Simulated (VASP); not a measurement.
WC: relaxation of the atoms with PBE

System: WC, a slab with vacuum.

```xyz
10
Lattice="2.8471 0.0000 0.0000 0.0000 2.9218 0.0000 0.0000 0.0000 26.8082" Properties=species:S:1:pos:R:3 pbc="T T T"
W     0.0000    1.4609    7.5000
W     0.0000    0.0000   10.0303
W     0.0000    1.4609   12.5607
W     0.0000    0.0000   15.0910
W     0.0000    1.4609   17.6213
C     1.4235    1.4609    9.1869
C     1.4235    0.0000   11.7172
C     1.4235    1.4609   14.2475
C     1.4235    0.0000   16.7779
C     1.4235    1.4609   19.3082
```

| Item | Value |
| --- | --- |
| Program | VASP 6.6.1 |
| Task | relaxation of the atoms |
| Functional | PBE |
| Potentials or basis | VASP PAW PBE potentials, release 64 (W_sv, C) |
| Cutoff | 520 eV |
| k mesh | 12 × 12 × 1 |
| Occupations | gaussian, width 0.1 eV |
| Spin | no spin polarisation |
| Dipole correction | yes |
| Further INCAR settings | ALGO = Normal; EDIFF = 1e-06; IBRION = 2; EDIFFG = -0.02; NSW = 80 |

| Property | Result |
| --- | --- |
| Energy gained by relaxing | 50.4 meV/atom |
| Ionic steps | 18 |
| Largest force after relaxing | 0.020 eV/Å |
| Band gap on the k mesh | zero (bands 45 and 46 overlap by 0.64 eV) |

Forces on the atoms (eV/Å):
```
W    0.000  0.000 -0.006
W    0.000  0.000  0.013
W    0.000  0.000 -0.020
W    0.000  0.000  0.009
W    0.000  0.000 -0.003
C    0.000  0.000 -0.002
C    0.000  0.000  0.006
C    0.000  0.000  0.000
C    0.000  0.000  0.000
C    0.000  0.000  0.002
```

Step by step:
```csv
step,energy change (eV),largest force (eV/Å),pressure (GPa)
1,0.0000,2.8035,-3.79
2,-0.4420,0.9811,-2.42
3,-0.4424,1.0191,-2.36
4,-0.4792,0.6564,-1.74
5,-0.4810,0.5899,-1.86
6,-0.4965,0.2168,-1.80
7,-0.4965,0.2159,-1.80
8,-0.5001,0.1564,-1.65
9,-0.5001,0.1561,-1.65
10,-0.5020,0.0706,-1.55
11,-0.5023,0.0965,-1.49
12,-0.5030,0.0974,-1.39
13,-0.5030,0.0912,-1.39
14,-0.5037,0.0536,-1.29
15,-0.5039,0.0612,-1.20
16,-0.5041,0.0324,-1.08
17,-0.5041,0.0246,-1.11
18,-0.5042,0.0198,-1.09
```

Final structure:
```xyz
10
Lattice="2.8471 0.0000 0.0000 0.0000 2.9218 0.0000 0.0000 0.0000 26.8082" Properties=species:S:1:pos:R:3 pbc="T T T"
W     0.0000    1.4609    7.5608
W     0.0000    0.0000   10.0524
W     0.0000    1.4609   12.5785
W     0.0000    0.0000   15.1060
W     0.0000    1.4609   17.7073
C     1.4235    1.4609    9.1590
C     1.4235    0.0000   11.7278
C     1.4235    1.4609   14.2559
C     1.4235    0.0000   16.7846
C     1.4235    1.4609   19.1087
```

Levels at points of the mesh, in eV from the Fermi level:
| k point | band 41 | band 42 | band 43 | band 44 | band 45 | band 46 | band 47 | band 48 | band 49 | band 50 |
| --- | --- | --- | --- | --- | --- | --- | --- | --- | --- | --- |
| (0.00, 0.00, 0.00) | -1.87 | -1.26 | -1.01 | -0.64 | 0.11 | 0.82 | 1.03 | 2.26 | 2.48 | 2.69 |
| (0.50, 0.00, 0.00) | -1.36 | -0.94 | -0.81 | -0.44 | -0.33 | -0.03 | 0.38 | 0.69 | 1.54 | 2.31 |
| (0.00, 0.50, 0.00) | -0.76 | -0.67 | -0.67 | -0.23 | -0.17 | 0.71 | 1.29 | 1.33 | 1.47 | 1.99 |
| (0.50, 0.50, 0.00) | -0.85 | -0.66 | -0.17 | 0.09 | 0.36 | 1.41 | 1.98 | 2.82 | 2.90 | 4.58 |

It took 24 min on 4 MPI ranks on Intel(R) Xeon(R) 6975P-C (Granite Rapids), with other jobs on the host, peak memory 0.65 GiB a rank.

Caveat: spin-orbit coupling is left out, which moves the levels of the heavy elements.
